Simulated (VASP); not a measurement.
A run of VASP 6.6.1 is set up as follows.

File INCAR:

```
SYSTEM = PtSe2
PREC = Accurate
ENCUT = 400
EDIFF = 1E-6
ISMEAR = 0
SIGMA = 0.1
LREAL = .FALSE.
LASPH = .TRUE.
NELM = 120
ALGO = Normal
ISIF = 2
LWAVE = .FALSE.
LCHARG = .FALSE.
LDIPOL = .TRUE.
IDIPOL = 3
DIPOL = 0.5 0.5 0.500
GGA = PE
IVDW = 12
NBANDS = 18
GGA_COMPAT = .FALSE.
NELMDL = -8
```

The input KPOINTS:

```
regular mesh
0
G
  6 6 1
  0 0 0
```

POSCAR

```
PtSe2
1.0
    3.3175241600      0.0000000000      0.0000000000
   -1.6587620800      2.8730602002      0.0000000000
    0.0000000000      0.0000000000     32.0000000000
Pt Se
1 2
Direct
    0.0000000000      0.0000000000      0.5000000000
    0.3333333333      0.6666666667      0.5486650622
    0.3333333333      0.6666666667      0.4513349378
```

Potentials or basis: VASP PAW PBE potentials, release 64 (Pt, Se).

Command:

```sh
$ cat potpaw_PBE.64/Pt/POTCAR potpaw_PBE.64/Se/POTCAR > POTCAR
$ mpirun -np 1 vasp_std > vasp.out
```

(1) What does it give for the largest force?

(2) What does it give for the band gap on the k mesh?

## Answers

(1) 1.452 eV/Å.

(2) zero (bands 11 and 12 overlap by 1.43 eV).

Caveat: the k points lie up to 0.36 Å⁻¹ apart, too coarse for converged energies and pressures of a metal; spin-orbit coupling is left out, which moves the levels of the heavy elements.

Timing: the PBE+D3(BJ) single point behind this (3 atoms in its input) took 95 s of wall time on one MPI rank of Intel Xeon 8481C. The host was shared, so the time is rough.
